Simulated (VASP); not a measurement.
Here is a VASP 6.6.1 calculation.

INCAR

```
ALGO = Normal
EDIFF = 1E-6
ENCUT = 500
GGA_COMPAT = F
ISIF = 2
ISMEAR = -1
LASPH = T
LCHARG = F
LREAL = F
LWAVE = F
NBANDS = 15
NELM = 120
PREC = Accurate
SIGMA = 0.1
```

File KPOINTS:

```
k-points
0
Gamma
  4 5 5
```

The input POSCAR:

```
TiSi
1.0
    3.7989490000      0.0000000000      0.0000000000
    0.0000000000      1.8066970000      2.1394810000
    0.0000000000     -1.8066970000      2.1394810000
Ti Si
1 1
Direct
    0.0020139608      0.0169530736      0.0290256373
    0.5076915412      0.5432709498      0.5560796237
```

Potentials or basis: VASP PAW LDA potentials, release 64 (Ti_sv, Si).

The run is started by

```sh
$ cat potpaw_LDA.64/Ti_sv/POTCAR potpaw_LDA.64/Si/POTCAR > POTCAR
$ mpirun -np 1 vasp_std > vasp.out
```

Problem. Estimate the band gap on the k mesh.

Solution. Zero (bands 8 and 9 overlap by 1.15 eV).

Problem. Predict the pressure.

Solution. -7.3 GPa.

Problem. Estimate the largest force.

Solution. 0.170 eV/Å.

Stress tensor (GPa, compression positive):
```
-9.65  0.00  0.21
 0.00 -5.78  0.00
 0.21  0.00 -6.44
```

Caveat: the k points lie up to 0.46 Å⁻¹ apart, too coarse for converged energies and pressures of a metal.

The LDA single point behind this (2 atoms in its input) took 12 s of wall time on one MPI rank of Intel Xeon 8481C. The host was shared with other jobs.
